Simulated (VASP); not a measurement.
# GaN (g.b) in VASP: single point with PBEsol+D3(BJ)

Aim: the single point of GaN (g.b) with PBEsol+D3(BJ).

Everything below comes from runs of VASP 6.6.1. Logs are shortened: lines on timing, memory, paths and dates and some standing lists are left out, and cuts for length are marked.

### Step 1. The cell of the first run

The cell holds a slab with vacuum, 2 atoms: a = 3.180 Å, b = 3.180 Å, c = 21.400 Å, α = 90.00°, β = 90.00°, γ = 120.00°.

### Step 2. Single point, PBEsol+D3(BJ)

INCAR reads:

```
  ALGO = Normal
  DIPOL = 0.5 0.5 0.647
  EDIFF = 1E-6
  ENCUT = 520
  GGA = PS
  GGA_COMPAT = F
  IDIPOL = 3
  ISIF = 2
  ISMEAR = 0
  IVDW = 12
  LASPH = T
  LCHARG = F
  LDIPOL = T
  LREAL = F
  LWAVE = F
  NBANDS = 16
  NELM = 120
  NELMDL = -8
  PREC = Accurate
  SIGMA = 0.04
```

KPOINTS reads:

```
k-points
0
Gamma
  12 12 1
```

POSCAR reads:

```
GaN
1.0
    3.1800181593      0.0000000000      0.0000000000
   -1.5900090797      2.7539765105      0.0000000000
    0.0000000000      0.0000000000     21.4000000000
Ga N
1 1
Direct
    0.3333333333      0.6666666667      0.6460413581
    0.0000000000      0.0000000000      0.6473504369
```

Potentials or basis: VASP PAW PBE potentials, release 64 (Ga_d, N).

Run with:

```sh
$ cat potpaw_PBE.64/Ga_d/POTCAR potpaw_PBE.64/N/POTCAR > POTCAR
$ mpirun -np 1 vasp_std > vasp.out
```

OUTCAR:

```text
EDIFF = 1E-6
   ENCUT = 520
   GGA = PS
   ISIF = 2
   ISMEAR = 0
   IVDW = 12
   LASPH = T
   LREAL = F
   NELM = 120
   NELMDL = -8
   PREC = Accurate
 IVDW          = 12

 ion  position               nearest neighbor table
   1  0.333  0.667  0.646-   2 1.84   2 1.84   2 1.84
   2  0.000  0.000  0.647-   1 1.84   1 1.84   1 1.84

  LATTYP: Found a hexagonal cell.
 ALAT       =     3.1800181593
 C/A-ratio  =     6.7295213197

  Lattice vectors:

 A1 = (   3.1800181593,   0.0000000000,   0.0000000000)
 A2 = (  -1.5900090797,   2.7539765105,   0.0000000000)
 A3 = (   0.0000000000,   0.0000000000,  21.4000000000)

Analysis of symmetry for initial positions (statically):
=====================================================================
 Subroutine PRICEL returns:
 Original cell was already a primitive cell.

 Routine SETGRP: Setting up the symmetry group for a
 hexagonal supercell.

 Subroutine GETGRP returns: Found  6 space group operations
 (whereof  6 operations were pure point group operations)
 out of a pool of 24 trial point group operations.

The static configuration has the point symmetry C_3v.

Analysis of symmetry for dynamics (positions and initial velocities):
=====================================================================
 Subroutine PRICEL returns:
 Original cell was already a primitive cell.

 Routine SETGRP: Setting up the symmetry group for a
 hexagonal supercell.

 Subroutine GETGRP returns: Found  6 space group operations
 (whereof  6 operations were pure point group operations)
 out of a pool of 24 trial point group operations.

The dynamic configuration has the point symmetry C_3v.

 Subroutine INISYM returns: Found  6 space group operations
 (whereof  6 operations are pure point group operations),
 and found     1 'primitive' translations

----------------------------------------------------------------------------------------

                                     Primitive cell

  volume of cell :     187.4147

  direct lattice vectors                    reciprocal lattice vectors
     3.180018159  0.000000000  0.000000000     0.314463613  0.181555652  0.000000000
    -1.590009080  2.753976510  0.000000000     0.000000000  0.363111303  0.000000000
     0.000000000  0.000000000 21.400000000     0.000000000  0.000000000  0.046728972

  length of vectors
[... 80 lines left out ...]
   IBRION =     -1    ionic relax: 0-MD 1-quasi-New 2-CG
   NFREE  =      0    steps in history (QN), initial steepest desc. (CG)
   ISIF   =      2    stress and relaxation
   ISYM   =      2    0-nonsym 1-usesym 2-fastsym
   POTIM  = 0.5000    time-step for ionic-motion
   TEBEG  =    0.0;   TEEND  =   0.0 temperature during run
   PSTRESS=    0.0 pullay stress
   NELECT =      18.0000    total number of electrons
   NUPDOWN=      -1.0000    fix difference up-down
   EMIN   =  10.00;   EMAX   =-10.00  energy-range for DOS
   EFERMI =   0.00;   METHOD = LEGACY
   ISMEAR =     0;   SIGMA  =   0.04  broadening in eV -4-tet -1-fermi 0-gaus
   EFERMI_NEDOS =   21; number of points for ismear=-14 and -15
   IALGO  =     38    algorithm
   IMIX   =      4    mixing-type and parameters
     AMIX     =   0.40;   BMIX     =  1.00
     AMIX_MAG =   1.60;   BMIX_MAG =  1.00
  volume/ion in A,a.u.               =      93.71       632.37
  Fermi-wavevector in a.u.,A,eV,Ry     =   0.749718  1.416761  7.647518  0.562077
  Thomas-Fermi vector in A             =   1.846302
   LORBIT       =      0    0 simple, 1 ext, 2 COOP (PROOUT), +10 PAW based schemes
   GGA     = PS    functional components
   LHFCALC =     F    Hartree Fock is set to
   AEXX    =    0.0000 exact exchange contribution
   IVDW    =    12    specifies the selected vdW correction
   LEPSILON=     F    determine dielectric tensor
   LRPA    =     F    only Hartree local field effects (RPA)
 non-spin polarized calculation
 Gauss-broadening in eV      SIGMA  =   0.04
  energy-cutoff  :      520.00
  volume of cell :      187.41
 maximum number of plane-waves:      5079
 NGX is ok and might be reduce to    24
   NGX = 11   NGY = 11   NGZ = 79

 number of electron      18.0000002 magnetization

 dipolmoment           0.000000      0.000000      0.008114 electrons x Angstroem

 Free energy of the ion-electron system (eV)
  ---------------------------------------------------
  ext. energy  EPLUGINS =         0.00000000
  ---------------------------------------------------
  free energy    TOTEN  =       -12.25383531 eV

  energy without entropy =      -12.25383531  energy(sigma->0) =      -12.25383531

 E-fermi :  -3.9546     XC(G=0):  -2.0812

 val. band max:       -4.1462648903   @ k =   0.3333   0.3333   0.0000
 cond. band min:      -1.7972248123   @ k =   0.0000   0.0000   0.0000
 fundamental gap:      2.3490400779
 Fermi energy:        -3.9546333852

 k-point     1 :       0.0000    0.0000    0.0000
  band No.  band energies     occupation
      1     -19.5136      2.00000
      2     -17.4599      2.00000
      3     -17.4599      2.00000
      4     -17.1661      2.00000
      5     -17.1661      2.00000
      6     -16.5069      2.00000
[... 338 lines left out ...]
      3     -17.2819      2.00000
      4     -17.2252      2.00000
      5     -17.1263      2.00000
      6     -14.9216      2.00000
[... 8 lines left out ...]
     15       7.2800      0.00000
     16       7.6025      0.00000

------------------------ aborting loop because EDIFF is reached ----------------------------------------

 vacuum level on the upper side and lower side of the slab       (xc-potential included)        -0.015        -0.184

 Edisp (eV)   -0.13102

 E8    (eV) :    -0.0855

  FORCE on cell =-STRESS in cart. coord.  units (eV):
  Direction    XX          YY          ZZ          XY          YZ          ZX
  --------------------------------------------------------------------------------------
  -------------------------------------------------------------------------------------
  Total      -0.16584    -0.16584    -0.01838     0.00000     0.00000     0.00000
  in kB      -1.41770    -1.41770    -0.15713     0.00000     0.00000     0.00000
  external pressure =       -1.00 kB  Pullay stress =        0.00 kB

 VOLUME and BASIS-vectors are now :
 -----------------------------------------------------------------------------
  energy-cutoff  :      520.00
  volume of cell :      187.41
      direct lattice vectors                 reciprocal lattice vectors
     3.180018159  0.000000000  0.000000000     0.314463613  0.181555652  0.000000000
    -1.590009080  2.753976510  0.000000000     0.000000000  0.363111303  0.000000000
     0.000000000  0.000000000 21.400000000     0.000000000  0.000000000  0.046728972

 POSITION                                       TOTAL-FORCE (eV/Angst)
 -----------------------------------------------------------------------------------
     -0.00000      1.83598     13.82529         0.000000      0.000000      0.106474
      0.00000      0.00000     13.85330        -0.000000      0.000000     -0.106474
 -----------------------------------------------------------------------------------
    total drift:                               -0.000005      0.000004     -0.000007

  FREE ENERGIE OF THE ION-ELECTRON SYSTEM (eV)
  ---------------------------------------------------
  free  energy   TOTEN  =       -12.3848541692 eV

  energy  without entropy=      -12.3848541692  energy(sigma->0) =      -12.38485417

 vacuum level on the upper side and lower side of the slab         1.218         1.047
```

OSZICAR:

```text
N       E                     dE             d eps       ncg     rms          rms(c)
DAV:   1     0.118367248931E+03    0.11837E+03   -0.78602E+03   616   0.938E+02
DAV:   2     0.489102661316E+01   -0.11348E+03   -0.10538E+03   752   0.224E+02
DAV:   3    -0.141620502489E+02   -0.19053E+02   -0.18844E+02   712   0.886E+01
[... 20 lines left out ...]
DAV:  24    -0.122538264176E+02    0.20636E-04   -0.71694E-05   856   0.101E-01    0.174E-02
DAV:  25    -0.122538298786E+02   -0.34610E-05   -0.21098E-05   784   0.469E-02    0.272E-03
DAV:  26    -0.122538327017E+02   -0.28231E-05   -0.37064E-06   776   0.205E-02    0.471E-03
DAV:  27    -0.122538345671E+02   -0.18653E-05   -0.58630E-07   512   0.518E-03    0.460E-03
DAV:  28    -0.122538353131E+02   -0.74604E-06   -0.27069E-07   480   0.738E-03
   1 F= -.12384854E+02 E0= -.12384854E+02  d E =-.337582E-13
```

stdout:

```text
POSCAR found type information on POSCAR GaN
 POSCAR found :  2 types and       2 ions
 scaLAPACK will be used
 -----------------------------------------------------------------------------
|                                                                             |
|                                                                             |
|     You enforced a specific xc type in the INCAR file but a different       |
|     I HOPE YOU KNOW WHAT YOU ARE DOING!                                     |
|                                                                             |
 -----------------------------------------------------------------------------

 LDA part: xc-table for (Slater+PW92), standard interpolation
 POSCAR, INCAR and KPOINTS ok, starting setup
 FFT: planning ... GRIDC
 FFT: planning ... GRID_SOFT
 FFT: planning ... GRID
 WAVECAR not read
 entering main loop
```

Run time: 2.1 min. Hardware: 1 thread of AMD EPYC 7R13, shared host; peak memory 0.28 GiB.

Results:

- Free energy: -12.3849 eV
- Largest force: 0.106 eV/Å
- Band gap on the k mesh: 2.35 eV, indirect (least direct gap 2.59 eV)
- Dispersion energy per atom: -0.066 eV

Forces on the atoms (eV/Å):
```
Ga   0.000  0.000  0.106
N    0.000  0.000 -0.106
```

Levels at points of the mesh, in eV from the valence-band top:
| k point | band 6 | band 7 | band 8 | band 9 | band 10 | band 11 | band 12 | band 13 |
| --- | --- | --- | --- | --- | --- | --- | --- | --- |
| (0.00, 0.00, 0.00) | -12.36 | -2.69 | -0.25 | -0.25 | 2.35 | 4.92 | 5.25 | 5.71 |
| (0.50, 0.00, 0.00) | -11.17 | -6.21 | -2.12 | -0.36 | 4.78 | 5.40 | 8.41 | 9.43 |

Caveat: the PAW data sets were made with another functional, which shifts forces and pressure a little.
